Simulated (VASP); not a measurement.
Here is a VASP 6.6.1 calculation.

Contents of INCAR:

```
SYSTEM = PrBiC
PREC = Accurate ; ENCUT = 520
EDIFF = 1E-6 ; ISMEAR = 0
SIGMA = 0.1 ; LREAL = .False.
LASPH = .True. ; NELM = 100
ALGO = Normal ; ISIF = 2
LWAVE = .False. ; LCHARG = .False.
GGA = PE ; NBANDS = 41
```

The input KPOINTS:

```
regular mesh
0
Gamma
  6 6 2
  0 0 0
```

The input POSCAR:

```
PrBiC
1.0
    3.6300078400      0.0000000000      0.0000000000
    0.0000000000      3.6300078400      0.0000000000
    0.0000000000      0.0000000000      9.1898932200
Pr Bi C
2 2 2
Direct
    0.0000000000      0.5000000000      0.3350000100
    0.5000000000      0.0000000000      0.6649999900
    0.0000000000      0.5000000000      0.8999999800
    0.5000000000      0.0000000000      0.1000000200
    0.0000000000      0.5000000000      0.6169999800
    0.5000000000      0.0000000000      0.3830000200
```

Potentials or basis: VASP PAW PBE potentials, release 64 (Pr, Bi_d, C).

Command:

```bash
$ cat potpaw_PBE.64/Pr/POTCAR potpaw_PBE.64/Bi_d/POTCAR potpaw_PBE.64/C/POTCAR > POTCAR
$ mpirun -np 1 vasp_std > vasp.out
```

**Question.** Estimate the largest force.

**Answer.** 2.326 eV/Å.

**Question.** Estimate the pressure.

**Answer.** 1.9 GPa.

**Question.** What does it give for the band gap on the k mesh?

**Answer.** Zero (band 32 reaches 8.45 eV, above the bottom of band 33 at 8.38 eV).

Forces on the atoms (eV/Å):
```
Pr   0.000  0.000  2.326
Pr   0.000  0.000 -2.326
Bi   0.000  0.000 -1.764
Bi   0.000  0.000  1.764
C    0.000  0.000  0.606
C    0.000  0.000 -0.606
```

Caveat: spin-orbit coupling is left out, which moves the levels of the heavy elements; without U or exact exchange the f levels are misplaced, which can close gaps and shift moments and volumes; forces of over 1 eV/Å act on the atoms, so gaps and moduli don't describe the material at rest. Spin polarisation is off, so any magnetic state and its effect on volume and gap are missing.

Time and hardware: the PBE single point behind this (6 atoms in its input) needed 5 min (wall time) on one MPI rank of Intel Xeon Platinum 8375C (Ice Lake). The host was shared with other jobs.
